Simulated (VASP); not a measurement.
# GaH6 (Im-3m) in VASP: single point with PBE

Aim: the single point of GaH6 with PBE.

All numbers are computed with VASP 6.6.1; they aren't measurements. Logs are shortened: lines on timing, memory, paths and dates and some standing lists are left out, and cuts for length are marked.

## Step 1: The cell of the first run

It takes space group Im-3m (No. 229, cubic). The conventional cell has a = 6.356 Å, b = 6.356 Å, c = 6.356 Å, α = 90.00°, β = 90.00°, γ = 90.00°. Ga (site symmetry m-3m) has 24 H at 3.55 Å within 4.7 Å. Within 3.0 Å of H (site symmetry -4m2) lie 4 H at 2.25 Å.

The cell was generated, and may not be a known phase.

## Step 2: Single point, PBE

Input file INCAR:

```
  PREC = Accurate
  ENCUT = 500
  EDIFF = 1E-6
  ISMEAR = 0
  SIGMA = 0.1
  LREAL = F
  LASPH = T
  NELM = 120
  ALGO = Normal
  ISIF = 2
  LWAVE = F
  LCHARG = F
  GGA = PE
  NBANDS = 18
  GGA_COMPAT = F
```

Input file KPOINTS:

```
Automatic mesh
0
Gamma
  4 4 4
```

Input file POSCAR:

```
GaH6
1.0
   -3.1777911900      3.1777911900      3.1777911900
    3.1777911900     -3.1777911900      3.1777911900
    3.1777911900      3.1777911900     -3.1777911900
Ga H
1 6
Direct
    0.0000000000      0.0000000000      0.0000000000
    0.5000000000      0.2500000000      0.7500000000
    0.5000000000      0.7500000000      0.2500000000
    0.7500000000      0.5000000000      0.2500000000
    0.2500000000      0.5000000000      0.7500000000
    0.2500000000      0.7500000000      0.5000000000
    0.7500000000      0.2500000000      0.5000000000
```

Potentials or basis: VASP PAW PBE potentials, release 64 (Ga_d, H).

The run is started by

```console
cat potpaw_PBE.64/Ga_d/POTCAR potpaw_PBE.64/H/POTCAR > POTCAR
mpirun -np 1 vasp_std > vasp.out
```

OUTCAR:

```text
PREC = Accurate
   ENCUT = 500
   EDIFF = 1E-6
   ISMEAR = 0
   LREAL = F
   LASPH = T
   NELM = 120
   ISIF = 2
   GGA = PE

 ion  position               nearest neighbor table
   1  0.000  0.000  0.000-
   2  0.500  0.250  0.750-
   3  0.500  0.750  0.250-
   4  0.750  0.500  0.250-
   5  0.250  0.500  0.750-
   6  0.250  0.750  0.500-
   7  0.750  0.250  0.500-

  LATTYP: Found a body centered cubic cell.
 ALAT       =     6.3555823800

  Lattice vectors:

 A1 = (  -3.1777911900,   3.1777911900,   3.1777911900)
 A2 = (   3.1777911900,  -3.1777911900,   3.1777911900)
 A3 = (   3.1777911900,   3.1777911900,  -3.1777911900)

Analysis of symmetry for initial positions (statically):
=====================================================================
 Subroutine PRICEL returns:
 Original cell was already a primitive cell.

 Routine SETGRP: Setting up the symmetry group for a
 body centered cubic supercell.

 Subroutine GETGRP returns: Found 48 space group operations
 (whereof 48 operations were pure point group operations)
 out of a pool of 48 trial point group operations.

The static configuration has the point symmetry O_h .

Analysis of symmetry for dynamics (positions and initial velocities):
=====================================================================
 Subroutine PRICEL returns:
 Original cell was already a primitive cell.

 Routine SETGRP: Setting up the symmetry group for a
 body centered cubic supercell.

 Subroutine GETGRP returns: Found 48 space group operations
 (whereof 48 operations were pure point group operations)
 out of a pool of 48 trial point group operations.

The dynamic configuration has the point symmetry O_h .

 Subroutine INISYM returns: Found 48 space group operations
 (whereof 48 operations are pure point group operations),
 and found     1 'primitive' translations

----------------------------------------------------------------------------------------

                                     Primitive cell

  volume of cell :     128.3619

  direct lattice vectors                    reciprocal lattice vectors
    -3.177791190  3.177791190  3.177791190     0.000000000  0.157341993  0.157341993
     3.177791190 -3.177791190  3.177791190     0.157341993  0.000000000  0.157341993
     3.177791190  3.177791190 -3.177791190     0.157341993  0.157341993  0.000000000

  length of vectors
     5.504095797  5.504095797  5.504095797     0.222515181  0.222515181  0.222515181

  position of ions in fractional coordinates (direct lattice)
     0.000000000  0.000000000  0.000000000
     0.500000000  0.250000000  0.750000000
     0.500000000  0.750000000  0.250000000
     0.750000000  0.500000000  0.250000000
     0.250000000  0.500000000  0.750000000
     0.250000000  0.750000000  0.500000000
     0.750000000  0.250000000  0.500000000

  ion indices of the primitive-cell ions
   primitive index   ion index
                 1           1
                 2           2
                 3           3
                 4           4
                 5           5
                 6           6
                 7           7

----------------------------------------------------------------------------------------

 KPOINTS: Automatic mesh

Automatic generation of k-mesh.
 Grid dimensions read from file:
 generate k-points for:    4    4    4

 Generating k-lattice:

  Cartesian coordinates                     Fractional coordinates (reciprocal lattice)
     0.000000000  0.039335498  0.039335498     0.250000000  0.000000000  0.000000000
     0.039335498  0.000000000  0.039335498     0.000000000  0.250000000  0.000000000
     0.039335498  0.039335498  0.000000000     0.000000000  0.000000000  0.250000000

  Length of vectors
     0.055628795  0.055628795  0.055628795

  Shift w.r.t. Gamma in fractional coordinates (k-lattice)
     0.000000000  0.000000000  0.000000000

 Subroutine IBZKPT returns following result:
 ===========================================

 Found      8 irreducible k-points:

 Following reciprocal coordinates:
            Coordinates               Weight
  0.000000  0.000000  0.000000      1.000000
  0.250000  0.000000  0.000000     12.000000
  0.500000  0.000000  0.000000      6.000000
  0.250000  0.250000  0.000000     24.000000
  0.250000  0.250000  0.250000      2.000000
 -0.250000  0.250000  0.250000      6.000000
  0.500000  0.500000  0.250000     12.000000
  0.500000  0.500000  0.500000      1.000000
   k-points           NKPTS =      8   k-points in BZ     NKDIM =      8   number of bands    NBANDS=     18
   number of dos      NEDOS =    301   number of ions     NIONS =      7
   total plane-waves  NPLWV =  64000
   dimension x,y,z NGX =    40 NGY =   40 NGZ =   40
   dimension x,y,z NGXF=    80 NGYF=   80 NGZF=   80
   ions per type =               1   6
   NGX,Y,Z   is equivalent  to a cutoff of  12.08, 12.08, 12.08 a.u.
   NGXF,Y,Z  is equivalent  to a cutoff of  24.16, 24.16, 24.16 a.u.
 SYSTEM =  unknown system
   PREC   = accura    normal or accurate (medium, high low for compatibility)
   ISTART =      0    job   : 0-new  1-cont  2-samecut
   ICHARG =      2    charge: 1-file 2-atom 10-const
   ISPIN  =      1    spin polarized calculation?
   LNONCOLLINEAR =      F non collinear calculations
   LSORBIT =      F    spin-orbit coupling
   LASPH  =      T    aspherical Exc in radial PAW
   ENCUT  =  500.0 eV  36.75 Ry    6.06 a.u.  10.04 10.04 10.04*2*pi/ulx,y,z
   NELM   =    120;   NELMIN=  2; NELMDL= -5     # of ELM steps
   EDIFF  = 0.1E-05   stopping-criterion for ELM
   LREAL  =      F    real-space projection
   EDIFFG = 0.1E-04   stopping-criterion for IOM
   NSW    =      0    number of steps for IOM
   IBRION =     -1    ionic relax: 0-MD 1-quasi-New 2-CG
   NFREE  =      0    steps in history (QN), initial steepest desc. (CG)
   ISIF   =      2    stress and relaxation
   ISYM   =      2    0-nonsym 1-usesym 2-fastsym
   POTIM  = 0.5000    time-step for ionic-motion
   TEBEG  =    0.0;   TEEND  =   0.0 temperature during run
   PSTRESS=    0.0 pullay stress
   NELECT =      19.0000    total number of electrons
   NUPDOWN=      -1.0000    fix difference up-down
   EMIN   =  10.00;   EMAX   =-10.00  energy-range for DOS
   EFERMI =   0.00;   METHOD = LEGACY
   ISMEAR =     0;   SIGMA  =   0.10  broadening in eV -4-tet -1-fermi 0-gaus
   EFERMI_NEDOS =   21; number of points for ismear=-14 and -15
   IALGO  =     38    algorithm
   IMIX   =      4    mixing-type and parameters
     AMIX     =   0.40;   BMIX     =  1.00
     AMIX_MAG =   1.60;   BMIX_MAG =  1.00
  volume/ion in A,a.u.               =      18.34       123.75
  Fermi-wavevector in a.u.,A,eV,Ry     =   0.865992  1.636488 10.203588  0.749943
  Thomas-Fermi vector in A             =   1.984316
   LORBIT       =      0    0 simple, 1 ext, 2 COOP (PROOUT), +10 PAW based schemes
   GGA     = PE    functional components
   LHFCALC =     F    Hartree Fock is set to
   AEXX    =    0.0000 exact exchange contribution
   IVDW    =     0    specifies the selected vdW correction
   LEPSILON=     F    determine dielectric tensor
   LRPA    =     F    only Hartree local field effects (RPA)
 non-spin polarized calculation
 Gauss-broadening in eV      SIGMA  =   0.10
  energy-cutoff  :      500.00
  volume of cell :      128.36
 maximum number of plane-waves:      3319
   NGX = 21   NGY = 21   NGZ = 21

 number of electron      19.0000018 magnetization

 Free energy of the ion-electron system (eV)
  ---------------------------------------------------
  ext. energy  EPLUGINS =         0.00000000
  ---------------------------------------------------
  free energy    TOTEN  =       -11.02482924 eV

  energy without entropy =      -11.01216857  energy(sigma->0) =      -11.01849891

 E-fermi :  -2.9655     XC(G=0):  -6.4477

 val. band max:       -2.9939372635   @ k =   0.2500   0.0000   0.0000
 cond. band min:      -2.8871340070   @ k =   0.0000   0.0000   0.0000
 fundamental gap:      0.1068032565
 Fermi energy:        -2.9654919323

 k-point     1 :       0.0000    0.0000    0.0000
  band No.  band energies     occupation
      1     -17.8357      2.00000
      2     -17.8357      2.00000
      3     -17.8356      2.00000
      4     -17.8348      2.00000
      5     -17.8348      2.00000
      6      -8.1237      2.00000
      7      -5.2291      2.00000
      8      -2.8871      0.26780
      9      -2.8871      0.26780
     10      -2.8871      0.26780
     11      -1.7567      0.00000
     12      -1.7567      0.00000
     13       0.0602      0.00000
     14       0.0602      0.00000
     15       0.0602      0.00000
     16       4.0244      0.00000
     17       4.0244      0.00000
     18       4.0244      0.00000

 k-point     2 :       0.2500    0.0000    0.0000
  band No.  band energies     occupation
      1     -17.8357      2.00000
      2     -17.8356      2.00000
      3     -17.8354      2.00000
      4     -17.8349      2.00000
      5     -17.8348      2.00000
      6      -7.8056      2.00000
      7      -5.5074      2.00000
      8      -4.0171      2.00000
      9      -3.1526      1.99185
     10      -2.9939      1.31252
     11      -1.4780      0.00000
     12      -0.8735      0.00000
     13      -0.2491      0.00000
     14       0.3073      0.00000
     15       0.3292      0.00000
     16       4.8210      0.00000
     17       4.9267      0.00000
     18       5.1083      0.00000

 k-point     3 :       0.5000    0.0000    0.0000
  band No.  band energies     occupation
      1     -17.8357      2.00000
      2     -17.8355      2.00000
      3     -17.8351      2.00000
      4     -17.8349      2.00000
      5     -17.8349      2.00000
      6      -7.2874      2.00000
      7      -5.9807      2.00000
      8      -4.7601      2.00000
      9      -3.3610      2.00000
     10      -3.0933      1.92921
     11      -1.1264      0.00000
     12      -0.4928      0.00000
     13      -0.3897      0.00000
     14       0.3178      0.00000
     15       0.9060      0.00000
     16       4.3865      0.00000
     17       6.1571      0.00000
     18       6.6544      0.00000

 k-point     4 :       0.2500    0.2500    0.0000
  band No.  band energies     occupation
      1     -17.8357      2.00000
      2     -17.8355      2.00000
      3     -17.8352      2.00000
      4     -17.8349      2.00000
      5     -17.8349      2.00000
      6      -7.3315      2.00000
      7      -5.7313      2.00000
      8      -4.9245      2.00000
      9      -3.9469      2.00000
     10      -2.3241      0.00000
     11      -1.5880      0.00000
     12      -0.2061      0.00000
     13      -0.0458      0.00000
     14       0.2254      0.00000
     15       0.6396      0.00000
     16       4.9221      0.00000
     17       5.4076      0.00000
     18       5.8928      0.00000

 k-point     5 :       0.2500    0.2500    0.2500
  band No.  band energies     occupation
      1     -17.8355      2.00000
      2     -17.8355      2.00000
      3     -17.8355      2.00000
      4     -17.8349      2.00000
      5     -17.8349      2.00000
      6      -7.1341      2.00000
      7      -5.2309      2.00000
      8      -5.2309      2.00000
      9      -5.2309      2.00000
     10      -1.1132      0.00000
     11      -1.1132      0.00000
     12      -1.1132      0.00000
     13       0.6261      0.00000
     14       0.6261      0.00000
     15       0.6261      0.00000
     16       3.9215      0.00000
     17       6.0371      0.00000
     18       6.0372      0.00000

 k-point     6 :      -0.2500    0.2500    0.2500
  band No.  band energies     occupation
      1     -17.8354      2.00000
      2     -17.8354      2.00000
      3     -17.8354      2.00000
      4     -17.8350      2.00000
      5     -17.8349      2.00000
      6      -7.5325      2.00000
      7      -5.6201      2.00000
      8      -4.4034      2.00000
      9      -3.1932      1.99872
     10      -3.1932      1.99872
     11      -2.1892      0.00000
     12      -0.1159      0.00000
     13      -0.1159      0.00000
     14       0.1465      0.00000
     15       0.4926      0.00000
     16       4.9057      0.00000
     17       5.6479      0.00000
     18       6.4581      0.00000

 k-point     7 :       0.5000    0.5000    0.2500
  band No.  band energies     occupation
      1     -17.8355      2.00000
      2     -17.8353      2.00000
      3     -17.8352      2.00000
      4     -17.8351      2.00000
      5     -17.8350      2.00000
      6      -7.1551      2.00000
      7      -5.6576      2.00000
      8      -5.0620      2.00000
      9      -3.3620      2.00000
     10      -3.1928      1.99869
     11      -2.5112      0.00000
     12      -0.0864      0.00000
     13      -0.0493      0.00000
     14       0.5696      0.00000
     15       0.6810      0.00000
     16       5.9483      0.00000
     17       6.0905      0.00000
     18       6.4865      0.00000

 k-point     8 :       0.5000    0.5000    0.5000
  band No.  band energies     occupation
      1     -17.8352      2.00000
      2     -17.8352      2.00000
      3     -17.8352      2.00000
      4     -17.8352      2.00000
      5     -17.8352      2.00000
      6      -7.0293      2.00000
      7      -5.1178      2.00000
      8      -5.1178      2.00000
      9      -3.5739      2.00000
     10      -3.5739      2.00000
     11      -3.5739      2.00000
     12       0.3225      0.00000
     13       0.3225      0.00000
     14       0.3225      0.00000
     15       1.1965      0.00000
     16       5.1536      0.00000
     17       6.8508      0.00000
     18       6.8508      0.00000

------------------------ aborting loop because EDIFF is reached ----------------------------------------

  FORCE on cell =-STRESS in cart. coord.  units (eV):
  Direction    XX          YY          ZZ          XY          YZ          ZX
  --------------------------------------------------------------------------------------
  -------------------------------------------------------------------------------------
  Total       -6.7145244     -6.7145244     -6.7145244     -0.0000000      0.0000000     -0.0000000
  in kB      -83.8088301    -83.8088301    -83.8088301     -0.0000000      0.0000000     -0.0000000
  external PRESSURE =     -83.8088301 kB  Pullay stress =       0.0000000 kB

 VOLUME and BASIS-vectors are now :
 -----------------------------------------------------------------------------
  energy-cutoff  :      500.00
  volume of cell :      128.36
      direct lattice vectors                 reciprocal lattice vectors
    -3.177791190  3.177791190  3.177791190     0.000000000  0.157341993  0.157341993
     3.177791190 -3.177791190  3.177791190     0.157341993  0.000000000  0.157341993
     3.177791190  3.177791190 -3.177791190     0.157341993  0.157341993  0.000000000

 POSITION                                       TOTAL-FORCE (eV/Angst)
 -----------------------------------------------------------------------------------
      0.00000      0.00000      0.00000        -0.000000      0.000000      0.000000
      1.58890      3.17779      0.00000        -0.000000      0.000000     -0.000000
      1.58890      0.00000      3.17779         0.000000      0.000000     -0.000000
      0.00000      1.58890      3.17779         0.000000      0.000000     -0.000000
      3.17779      1.58890      0.00000        -0.000000      0.000000      0.000000
      3.17779      0.00000      1.58890        -0.000000     -0.000000      0.000000
      0.00000      3.17779      1.58890         0.000000      0.000000      0.000000
 -----------------------------------------------------------------------------------
    total drift:                               -0.000000     -0.000000     -0.000000

  FREE ENERGIE OF THE ION-ELECTRON SYSTEM (eV)
  ---------------------------------------------------
  free  energy   TOTEN  =       -11.0248292399 eV

  energy  without entropy=      -11.0121685706  energy(sigma->0) =      -11.01849891
```

It took 22 s on 1 thread of Intel Xeon 8481C, shared host; peak memory 0.23 GiB.

What came out:

```yaml
Free_energy: -11.0248 eV
Pressure: -8.4 GPa
Band_gap_on_the_k_mesh: zero (an odd number of electrons rules out a gap without spin polarisation)
```

Levels at points of the mesh, in eV from the Fermi level:
```tsv
k point	band 7	band 8	band 9	band 10	band 11	band 12	band 13	band 14
(0.00, 0.00, 0.00)	-2.26	0.08	0.08	0.08	1.21	1.21	3.03	3.03
(0.50, 0.00, 0.00)	-3.02	-1.79	-0.40	-0.13	1.84	2.47	2.58	3.28
(0.50, 0.50, 0.50)	-2.15	-2.15	-0.61	-0.61	-0.61	3.29	3.29	3.29
```

Caveat: the cell stands under tension; the nearest neighbours stand farther apart than a usual bond; an odd number of electrons without spin polarisation forces a metal; a magnetic or distorted state may lie lower.

The gap in the log of VASP goes by the Fermi energy; the results here count the filled bands.